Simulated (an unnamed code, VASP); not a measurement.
One calculation of K2Be2Pt, two programs

The input INCAR:

```
SYSTEM = K2Be2Pt
  PREC = Accurate
  ENCUT = 600
  EDIFF = 1E-6
  ISMEAR = 0
  SIGMA = 0.1
  LREAL = .False.
  LASPH = .True.
  NELM = 60
  ALGO = Fast
  ISIF = 3
  LWAVE = .False.
  LCHARG = .False.
  GGA = PE
  IBRION = 2
  NSW = 90
  EDIFFG = -0.04
```

KPOINTS

```
regular mesh
0
Gamma
  4 4 4
  0 0 0
```

File POSCAR:

```
K2Be2Pt
1.0
    4.5183520000      0.0000000000      0.0000000000
    0.0000000000      4.5183520000      0.0000000000
    0.0000000000      0.0000000000      5.2015120800
K Be Pt
2 2 1
Direct
    0.5000000000      0.0000000000      0.0933419300
    0.0000000000      0.5000000000      0.0933419300
    0.0000000000      0.0000000000      0.3075434000
    0.5000000000      0.5000000000      0.5158167700
    0.0000000000      0.0000000000      0.7975837500
```

Input for the unnamed code:

```yaml
crystal:
  lattice:
    - [4.518352, 0.0, 0.0]
    - [0.0, 4.518352, 0.0]
    - [0.0, 0.0, 5.20151208]
  atoms:
    - { symbol: K, position: [0.5, 0.0, 0.09334193] }
    - { symbol: K, position: [0.0, 0.5, 0.09334193] }
    - { symbol: Be, position: [0.0, 0.0, 0.3075434] }
    - { symbol: Be, position: [0.5, 0.5, 0.51581677] }
    - { symbol: Pt, position: [0.0, 0.0, 0.79758375] }
basis:
  ecutwfc: 420
kpoints:
  mp_grid: { grid: [4, 4, 4] }
hamiltonian:
  xc: pbe
scf:
  occupations: { method: gaussian, width: 0.1 }
  lower_state_search: "off"
output:
  forces: true
  stress: true
  eigenvalues: true
relax:
  adjacent_minimum: "off"
  f_tol: 0.04
  max_steps: 70
  cell: { stress_tol: 0.4 }
```

Alike in both runs: task relaxation of cell and atoms; functional PBE; k mesh 4 × 4 × 4; occupations gaussian, width 0.1 eV; no spin polarisation.

```csv
,VASP,unnamed code
version,VASP 6.6.1,unnamed code
potentials or method,"VASP PAW PBE potentials, release 64 (K_sv, Be, Pt), cutoff 600 eV","scalar-relativistic, plane waves, PAW"
valence electrons in the cell,32,40
```

|  | VASP | unnamed code | unnamed code less VASP |
| --- | --- | --- | --- |
| gap on the k mesh at the Fermi level, each at its own relaxed structure (eV) | none | none | - |
| relaxed volume (Å³/atom) | 31.82 | 32.65 | +0.834 |
| relaxed cell length with the largest relative difference (Å) | 6.072 | 6.139 | +0.0678 |

A gap of «none» marks a metal or a gap that the smearing closes. VASP's potentials hold 32 valence electrons a cell and the unnamed code's 40, so a difference there can come from the potentials and not from the codes.

Neither program's run includes spin-orbit coupling. Noted on VASP's run: the volume moved by over 15 %.

Time and hardware:

|  | unnamed code | VASP |
| --- | --- | --- |
| wall time | 81 s | not given |
| run on | 1 thread | 1 core |
| processor | Arm Neoverse V2 | Intel Xeon 8259CL |
| launch command | `dft run input.yaml --threads 1 --pin off --max-ram 2560MiB --backend cpu --events-out ev --progress --plain --runs-dir out` | `mpirun -np 1 vasp_std > vasp.out` |

Each time is that of a single run on a host shared with other jobs, which can slow it. The unnamed code's time covers its whole relaxation, of 18 steps. The unnamed code was a development build. These times show the scale of the cost.
